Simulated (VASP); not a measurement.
Here is a VASP 6.6.1 calculation.

Contents of POSCAR:

```
Ni
1.0
   -1.3826373139      1.3826373139      1.3826373139
    1.3826373139     -1.3826373139      1.3826373139
    1.3826373139      1.3826373139     -1.3826373139
Ni
1
Direct
    0.0000000000      0.0000000000      0.0000000000
```

INCAR.step1

```
SYSTEM = Ni
ALGO = Normal
EDIFF = 1E-4
ENCUT = 520
GGA = PE
ISMEAR = 0
LASPH = .True.
LCHARG = .False.
LREAL = .False.
LWAVE = .True.
NBANDS = 11
NELM = 80
PREC = Accurate
SIGMA = 0.05
```

The input INCAR.step2:

```
SYSTEM = Ni
ALGO = Normal
EDIFF = 1E-7
ENCUT = 520
ISIF = 2
ISMEAR = 0
ISTART = 1
LASPH = .True.
LCHARG = .False.
LMIXTAU = .True.
LREAL = .False.
LWAVE = .False.
METAGGA = R2SCAN
NBANDS = 11
NELM = 80
PREC = Accurate
SIGMA = 0.05
```

KPOINTS

```
k-points
0
Gamma
  20 20 20
  0 0 0
```

Potentials or basis: VASP PAW PBE potentials, release 64 (Ni).

Launch:

```console
$ cat potpaw_PBE.64/Ni/POTCAR > POTCAR
$ cp INCAR.step1 INCAR
$ mpirun -np 1 vasp_std > vasp.out
$ cp INCAR.step2 INCAR
$ mpirun -np 1 vasp_std > vasp.out
```

(1) Predict the pressure.

(2) Predict the band gap on the k mesh.

## Answers

(1) -2.4 GPa.

(2) zero (bands 5 and 6 overlap by 1.17 eV).

Caveat: the PAW data sets were made with another functional, which shifts forces and pressure a little; the run has no spin polarisation.

Cost: the r2SCAN single point behind this took 64 s on one MPI rank of Intel Xeon Platinum 8559C (Emerald Rapids). The host was shared with other jobs, which can slow a run.
